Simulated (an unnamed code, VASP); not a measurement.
## Two plane-wave programs on CeO2

INCAR

```
PREC = Accurate
ENCUT = 520
EDIFF = 1E-6
ISMEAR = 0
SIGMA = 0.05
LREAL = F
LASPH = T
NELM = 60
ALGO = Normal
ISIF = 2
LWAVE = F
LCHARG = F
GGA = PE
NBANDS = 19
```

KPOINTS

```
Automatic mesh
0
Gamma
  10 10 10
```

File POSCAR:

```
CeO2
1.0
    1.9316244551      1.1152238991      3.1555473298
   -1.9316244551      1.1152238991      3.1555473298
    0.0000000000     -2.2304477983      3.1555473297
Ce O
1 2
Direct
    0.0000000000      0.0000000000      0.0000000000
    0.2499945096      0.2499945096      0.2499945096
    0.7500054904      0.7500054904      0.7500054904
```

Input for the unnamed code:

```yaml
crystal:
  lattice:
    - [1.9316244551, 1.1152238991, 3.1555473298]
    - [-1.9316244551, 1.1152238991, 3.1555473298]
    - [0.0, -2.2304477983, 3.1555473297]
  atoms:
    - { symbol: Ce, position: [0.0, 0.0, 0.0] }
    - { symbol: O, position: [0.2499945096, 0.2499945096, 0.2499945096] }
    - { symbol: O, position: [0.7500054904, 0.7500054904, 0.7500054904] }
basis:
  ecutwfc: 420
  ecutrho_ratio: 4
kpoints:
  mp_grid: { grid: [10, 10, 10] }
  band_path:
    path:
      - [[0.0, 0.0, 0.0], [0.5, 0.5, 0.5], [0.75006431, 0.24993569, 0.5]]
      - [[0.5, -0.24993569, 0.24993569], [0.5, 0.0, 0.0], [0.0, 0.0, 0.0], [0.37496785, -0.37496785, 0.0]]
      - [[0.62503215, 0.0, 0.37496785], [0.5, 0.0, 0.5], [0.0, 0.0, 0.0]]
    npoints: 14
hamiltonian:
  xc: pbe
scf:
  occupations: { method: gaussian, width: 0.05 }
  n_extra_bands: 19
output:
  forces: true
  stress: true
  eigenvalues: true
  populations: true
  hubbard: { sites: [{ species: Ce, l: f }] }
  dos: { projected: true, de: 0.02, nscf_kmesh: { grid: [15, 15, 15] } }
  bader: true
  write_density: true
  write_potential: true
  elf: true
  volumetric_format: npy
```

Alike in both runs: task single point; functional PBE; k mesh 10 × 10 × 10; occupations gaussian, width 0.05 eV; no spin polarisation.

|  | VASP | unnamed code |
| --- | --- | --- |
| version | VASP 6.6.1 | unnamed code |
| potentials or method | VASP PAW PBE potentials, release 64 (Ce, O) | scalar-relativistic, plane waves, PAW |
| plane-wave cutoff (eV) | 520 | 420 |
| valence electrons in the cell | 24 | 24 |

```csv
,VASP,unnamed code,unnamed code less VASP
gap on the k mesh at the Fermi level (eV),1.89,1.92,+0.035
least direct gap on the mesh (eV),1.95,1.99,+0.035
pressure (GPa),0.0,0.0,+0.05
```

Spin-orbit coupling is off throughout.

Time and hardware:

|  | unnamed code | VASP |
| --- | --- | --- |
| wall time | 18 s | not given |
| run on | 2 threads | 1 core |
| processor | Arm Neoverse V2 | AMD EPYC 9R45 (Zen 5) |
| launch command | `dft run input.yaml --threads 2 --pin off --max-ram 2662MiB --backend cpu --events-out ev --progress --plain --runs-dir out` | `mpirun -np 1 vasp_std > vasp.out` |

Each run was timed once on a host shared with other jobs, which can slow it. A time includes anything else that the run computed. The unnamed code was a development build.
